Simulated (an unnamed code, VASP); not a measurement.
One calculation of Zr5TiC6, two programs

```xyz
12
Lattice="3.2979 -0.0001 0.0003 -0.0001 3.2978 -0.0001 0.0012 -0.0004 13.9399" Properties=species:S:1:pos:R:3 pbc="T T T"
Zr    3.2980    0.0000    2.3666
Zr    1.6493    1.6487    4.7323
Zr    1.6497    1.6486    9.2078
Zr    3.2990   -0.0004   11.5739
Zr    1.6501    1.6484   13.9400
Ti    3.2984   -0.0004    6.9703
C     0.0012    3.2974   13.9398
C     1.6492    1.6486    2.3577
C     0.0005   -0.0002    4.7592
C     1.6500    1.6491    6.9700
C     0.0008   -0.0003    9.1807
C     1.6500    1.6486   11.5824
```

Change from the starting cell: cell x1, atoms moved at random (sigma 0.05 Å) and cell strained at random (1.5 %), then relaxed without symmetry.

Alike in both runs: functional PBE; k mesh 6 × 6 × 2; occupations gaussian, width 0.2 eV; no spin polarisation.

The unnamed code relaxed the structure, and its values are those at the end. VASP's run is a single point on that final structure, the one shown.

```csv
,VASP,unnamed code
version,VASP 6.6.1,unnamed code
potentials or method,"VASP PAW PBE potentials, release 64 (Zr_sv, Ti_sv, C)","scalar-relativistic, plane waves, PAW"
plane-wave cutoff (eV),520,420
valence electrons in the cell,96,96
```

|  | VASP | unnamed code | unnamed code less VASP |
| --- | --- | --- | --- |
| gap on the k mesh at the Fermi level (eV) | none | none | - |
| pressure (GPa) | 0.2 | -0.1 | -0.27 |

A gap of «none» marks a metal or a gap that the smearing closes. The functional is the same, so the differences come from potentials, cutoffs and numerics.

How long it took:

- unnamed code: 84 s of wall time on 1 thread of an AMD EPYC 9R45 (Zen 5), started by `dft run input.yaml --threads 1 --pin off --max-ram 2560MiB --backend cpu --events-out ev --progress --plain --runs-dir out`.

Each run was timed once on a host shared with other jobs, which can slow it. The unnamed code's time covers its whole relaxation, of 6 steps. The unnamed code was a development build.
